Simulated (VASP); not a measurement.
Write the native input for VASP 6.6.1 that does the following.

```
Task                   : single point
Functional             : PBEsol
Potentials or basis    : VASP PAW PBE potentials, release 64 (Sn_d, O)
Cutoff                 : 520 eV
k mesh                 : 12 × 12 × 10
Occupations            : gaussian, width 0.15 eV
Spin                   : no spin polarisation
Dipole correction      : no
Further INCAR settings : ALGO = Normal; EDIFF = 1e-07; NBANDS = 28
```

The structure of SnO lies in POSCAR:

```
SnO
1.0
    3.8053768948      0.0000000000      0.0000000000
    0.0000000000      3.8053768948      0.0000000000
    0.0000000000      0.0000000000      4.7531851815
Sn O
2 2
Direct
   -0.0092908902      0.4907091098      0.2423986461
    0.5092908902      0.0092908902      0.7576013539
    0.0013930128     -0.0013930128      0.0000000000
    0.4986069872      0.5013930128      0.0000000000
```

This cell differs from its parent crystal: atoms displaced along a vibrational mode.

One way to write it, as run:

INCAR

```
PREC = Accurate
ENCUT = 520
EDIFF = 1E-7
ISMEAR = 0
SIGMA = 0.15
LREAL = F
LASPH = T
NELM = 100
ALGO = Normal
ISIF = 2
LWAVE = F
LCHARG = F
GGA = PS
NBANDS = 28
```

KPOINTS

```
Automatic mesh
0
Gamma
  12 12 10
```

Potentials or basis: VASP PAW PBE potentials, release 64 (Sn_d, O).

Run with:

```bash
$ cat potpaw_PBE.64/Sn_d/POTCAR potpaw_PBE.64/O/POTCAR > POTCAR
$ mpirun -np 1 vasp_std > vasp.out
```

It gave:

```yaml
Pressure: 0.4 GPa
Largest_force: 0.307 eV/Å
Band_gap_on_the_k_mesh: zero (bands 20 and 21 overlap by 0.09 eV)
```

Caveat: the cell differs from its parent crystal (atoms displaced along a vibrational mode); semilocal functionals underestimate gaps, and a narrow one can read as zero; the PAW data sets were made with another functional, which shifts forces and pressure a little; spin-orbit coupling is left out, which moves the levels of the heavy elements.

Wall time 10 min on 1 thread of Intel(R) Xeon(R) Platinum 8275CL CPU @ 3.00GHz (Skylake/Cascade Lake), with other jobs on the host, peak memory 0.65 GiB.
